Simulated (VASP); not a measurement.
Wanted: the native input for a VASP 6.6.1 run.

```yaml
Task: relaxation of cell and atoms
Functional: PBE
Potentials_or_basis: VASP PAW PBE potentials, release 64 (K_sv, In_d, Ga_d, C, N)
Cutoff: 600 eV
k_mesh: 6 × 6 × 6
Occupations: gaussian, width 0.1 eV
Spin: no spin polarisation
Dipole_correction: no
Further_INCAR_settings: LREAL = Auto; ALGO = Normal; EDIFF = 1e-06; IBRION = 2; EDIFFG = -0.01; NSW = 100; ISIF = 3
```

The structure of KInGaC6N6 lies in POSCAR:

```
KInGaC6N6
1.0
    0.0000000000      5.5068938090      5.5068938090
    5.5068938090      0.0000000000      5.5068938090
    5.5068938090      5.5068938090      0.0000000000
K In Ga C N
1 1 1 6 6
Direct
    0.2500000000      0.2500000000      0.2500000000
    0.5000000000      0.5000000000      0.5000000000
    0.0000000000      0.0000000000      0.0000000000
    0.8073874516      0.1926125484      0.1926125484
    0.8073874516      0.1926125484      0.8073874516
    0.8073874516      0.8073874516      0.1926125484
    0.1926125484      0.8073874516      0.8073874516
    0.1926125484      0.8073874516      0.1926125484
    0.1926125484      0.1926125484      0.8073874516
    0.7006431763      0.2993568237      0.2993568237
    0.7006431763      0.2993568237      0.7006431763
    0.7006431763      0.7006431763      0.2993568237
    0.2993568237      0.7006431763      0.7006431763
    0.2993568237      0.7006431763      0.2993568237
    0.2993568237      0.2993568237      0.7006431763
```

These files were run (other wordings do the same):

INCAR

```
  ALGO = Normal
  EDIFF = 1E-6
  EDIFFG = -0.01
  ENCUT = 600
  GGA = PE
  IBRION = 2
  ISIF = 3
  ISMEAR = 0
  LASPH = T
  LCHARG = F
  LREAL = Auto
  LWAVE = F
  NELM = 80
  NSW = 100
  PREC = Accurate
  SIGMA = 0.1
```

KPOINTS

```
k-points
0
Gamma
  6 6 6
```

Potentials or basis: VASP PAW PBE potentials, release 64 (K_sv, In_d, Ga_d, C, N).

Launch:

```console
$ cat potpaw_PBE.64/K_sv/POTCAR potpaw_PBE.64/In_d/POTCAR potpaw_PBE.64/Ga_d/POTCAR potpaw_PBE.64/C/POTCAR potpaw_PBE.64/N/POTCAR > POTCAR
$ mpirun -np 1 vasp_std > vasp.out
```

Results of the run:

The relaxed volume is 22.32 Å³/atom. The relaxed cell is a = 7.794 Å, b = 7.794 Å, c = 7.794 Å, α = 60.00°, β = 60.00°, γ = 60.00°, the space group after relaxing (to 0.1 Å) is F-43m (No. 216) and the energy gained by relaxing is 0.3 meV/atom. The ionic steps are 7, the pressure after relaxing is 0.0 GPa and the largest force after relaxing is 0.010 eV/Å. The band gap on the k mesh is zero (an odd number of electrons rules out a gap without spin polarisation).

Caveat: spin-orbit coupling is left out, which moves the levels of the heavy elements; an odd number of electrons without spin polarisation forces a metal; a magnetic or distorted state may lie lower.

It took 25 min on 1 thread of Intel(R) Xeon(R) 6975P-C (Granite Rapids), on a shared host, peak memory 0.76 GiB.
